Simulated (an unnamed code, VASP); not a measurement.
Two plane-wave programs on NaFe2P2

```
Fe P Na
1.0
     1.80821    3.13192    0.00000
    -1.80821    3.13192    0.00000
     0.00000    0.00000    6.91081
Fe P Na
2 2 1
Direct
  0.33333 0.33333 0.61699
  0.66667 0.66667 0.38301
  0.33333 0.33333 0.30113
  0.66667 0.66667 0.69887
  0.00000 0.00000 0.00000
```

Alike in both runs: functional r2SCAN; k mesh 5 × 5 × 3; occupations fermi-dirac, width 0.1472 eV; no spin polarisation.

The unnamed code relaxed the structure, and its values are those at the end. VASP's run is a single point on that final structure, the one shown.

|  | VASP | unnamed code |
| --- | --- | --- |
| version | VASP 6.6.1 | unnamed code |
| potentials or method | VASP PAW PBE potentials, release 64 (Fe, P, Na_pv) | PAW plane waves |
| plane-wave cutoff (eV) | 520 | 500 |
| valence electrons in the cell | 33 | 51 |

VASP gave:

| Property | Result |
| --- | --- |
| gap on the k mesh at the Fermi level (eV) | none |
| pressure (GPa) | 0.1 |
| rms of the force components (eV/Å) | 0.015 |

Question: Which values does the unnamed code return?

Answer: gap on the k mesh at the Fermi level (eV): none; pressure (GPa): 0.0; rms of the force components (eV/Å): 0.002.

VASP's potentials were made for PBE, not for r2SCAN. A gap of «none» marks a metal or a gap that the smearing closes. The functional is the same, so the differences come from potentials, cutoffs and numerics. VASP's potentials hold 33 valence electrons a cell and the unnamed code's 51, so a difference there can come from the potentials and not from the codes. The unnamed code's warnings: structure snapped to symmetry.

The k mesh is coarse, so the values compare programs but aren't converged.

Time and hardware:

- unnamed code: 35 s of wall time on 1 thread of an Intel Xeon Platinum 8559C (Emerald Rapids), started by `dft run input.yaml --threads 1 --pin off --max-ram 2560MiB --backend cpu --events-out ev --progress --plain --runs-dir out`.

Each run was timed once on a shared host, so it is rough. The unnamed code's time covers its whole relaxation, of 7 steps. The unnamed code was a development build.
